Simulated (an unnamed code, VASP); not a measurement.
# Rb3H in VASP and in the unnamed code

```
Rb H
1.0
     6.14962    0.00000    0.00000
     0.00000    6.14962    0.00000
     0.00000    0.00000    6.14962
Rb H
3 1
Direct
  0.00000 0.50000 0.50000
  0.50000 0.00000 0.50000
  0.50000 0.50000 0.00000
  0.00000 0.00000 0.00000
```

Alike in both runs: functional PBE; k mesh 4 × 4 × 4; occupations gaussian, width 0.1 eV; no spin polarisation.

The unnamed code relaxed the structure, and its values are those at the end. VASP's run is a single point on that final structure, the one shown.

|  | VASP | unnamed code |
| --- | --- | --- |
| version | VASP 6.6.1 | unnamed code |
| potentials or method | VASP PAW PBE potentials, release 64 (Rb_sv, H) | scalar-relativistic, plane waves, PAW |
| plane-wave cutoff (eV) | 520 | 420 |
| valence electrons in the cell | 28 | 28 |

|  | VASP | unnamed code | unnamed code less VASP |
| --- | --- | --- | --- |
| gap on the k mesh at the Fermi level (eV) | none | none | - |
| pressure (GPa) | 0.1 | 0.2 | +0.01 |

A gap of «none» marks a metal or a gap that the smearing closes. With one functional, cell and mesh, what is left measures potentials, basis and numerics.

How long it took:

- unnamed code: 18 s of wall time on 1 thread of an Intel Xeon Platinum 8488C (Sapphire Rapids), started by `dft run input.yaml --threads 1 --pin off --max-ram 2560MiB --backend cpu --events-out ev --progress --plain --runs-dir out`.

Each run was timed once on a shared host, so it is rough. The unnamed code's time covers its whole relaxation, of 7 steps. The unnamed code was a development build.
